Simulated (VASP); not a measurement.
A run of VASP 6.6.1:

Contents of INCAR:

```
  PREC = Accurate
  ENCUT = 400
  EDIFF = 1E-6
  ISMEAR = 1
  SIGMA = 0.1
  LREAL = False
  LASPH = True
  NELM = 120
  ALGO = Normal
  ISIF = 2
  LWAVE = False
  LCHARG = False
  GGA = PE
  NBANDS = 39
  GGA_COMPAT = False
```

Contents of KPOINTS:

```
regular mesh
0
Gamma
  21 21 6
```

POSCAR

```
Pt
1.0
    2.8070643408      0.0000000000      0.0000000000
   -1.4035321704      2.4309890292      0.0000000000
    0.0000000000      0.0000000000     13.8227952131
Pt
6
Direct
    0.0000000000      0.0000000000      0.0000000000
    0.3333333333      0.6666666667      0.1674415241
    0.6666666667      0.3333333333      0.3325584759
    0.0000000000      0.0000000000      0.5000000000
    0.6666666667      0.3333333333      0.6674415241
    0.3333333333      0.6666666667      0.8325584759
```

Potentials or basis: VASP PAW PBE potentials, release 64 (Pt).

Launch:

```sh
$ cat potpaw_PBE.64/Pt/POTCAR > POTCAR
$ mpirun -np 1 vasp_std > vasp.out
```

Hardware: 1 thread of Oxide Virtual Turin-like Processor, on a shared host.

Question: Estimate the wall time of this run.

Answer: It took 8.7 min on 1 thread of Oxide Virtual Turin-like Processor, with other jobs on the host, peak memory 0.39 GiB. Counts: scf iterations 13, k points 192.
